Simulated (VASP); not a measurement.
Wanted: the native input for a VASP 6.6.1 run.

* Task: relaxation of cell and atoms
* Functional: PBE
* Potentials or basis: VASP PAW PBE potentials, release 64 (Er_3, Se), 4f in core
* Cutoff: 500 eV
* k mesh: 12 × 12 × 10
* Occupations: gaussian, width 0.1 eV
* Spin: no spin polarisation
* Dipole correction: no
* Further INCAR settings: ALGO = Normal; EDIFF = 1e-07; IBRION = 2; EDIFFG = -0.01; NSW = 100; ISIF = 3

The structure of Er3Se lies in POSCAR:

```
Er3Se
1.0
    5.8387425146      0.0000000000      0.0000000000
   -2.9193712573      5.0564993438      0.0000000000
    0.0000000000      0.0000000000      5.3407299094
Er Se
3 1
Direct
    0.3333333333      0.6666666667      0.5000000000
    0.6666666667      0.3333333333      0.5000000000
    0.0000000000      0.0000000000      0.5000000000
    0.0000000000      0.0000000000      0.0000000000
```

The cell was generated, and may not be a known phase.

These files were run (other wordings do the same):

INCAR

```
PREC     = Accurate       # precision mode
ENCUT    = 500            # plane-wave cutoff, eV
EDIFF    = 1E-7           # SCF threshold, eV
ISMEAR   = 0              # smearing method
SIGMA    = 0.1            # smearing width, eV
LREAL    = False          # projectors in reciprocal space
LASPH    = True           # aspherical terms in the spheres
NELM     = 200            # most SCF steps
ALGO     = Normal         # electronic algorithm
ISIF     = 3              # what is computed and relaxed
LWAVE    = False          # write WAVECAR
LCHARG   = False          # write CHGCAR
GGA      = PE             # functional
IBRION   = 2              # ionic algorithm
NSW      = 100            # ionic steps
EDIFFG   = -0.01          # ionic threshold
GGA_COMPAT= False        
NELMIN   = 4            
LMAXMIX  = 6              # l up to which the mixer works
```

KPOINTS

```
Automatic mesh
0
Gamma
  12 12 10
```

Potentials or basis: VASP PAW PBE potentials, release 64 (Er_3, Se), 4f in core.

Command:

```console
$ cat potpaw_PBE.64/Er_3/POTCAR potpaw_PBE.64/Se/POTCAR > POTCAR
$ mpirun -np 1 vasp_std > vasp.out
```

It gave:

```json
{
 "Relaxed volume": "39.81 Å³/atom",
 "Relaxed cell": "a = 5.865 Å, b = 5.865 Å, c = 5.346 Å, α = 90.00°, β = 90.00°, γ = 120.00°",
 "Space group after relaxing (to 0.1 Å)": "P6/mmm (No. 191)",
 "Energy gained by relaxing": "0.3 meV/atom",
 "Ionic steps": "4",
 "Pressure after relaxing": "0.0 GPa",
 "Band gap on the k mesh": "zero (an odd number of electrons rules out a gap without spin polarisation)"
}
```

Caveat: spin-orbit coupling is left out, which moves the levels of the heavy elements; the 4f electrons are frozen in the core, so they carry no moment and show no levels; the run has no spin polarisation.

Wall time 20 min on 1 thread of Intel(R) Xeon(R) Platinum 8375C CPU @ 2.90GHz (Ice Lake), with other jobs on the host, peak memory 0.54 GiB.
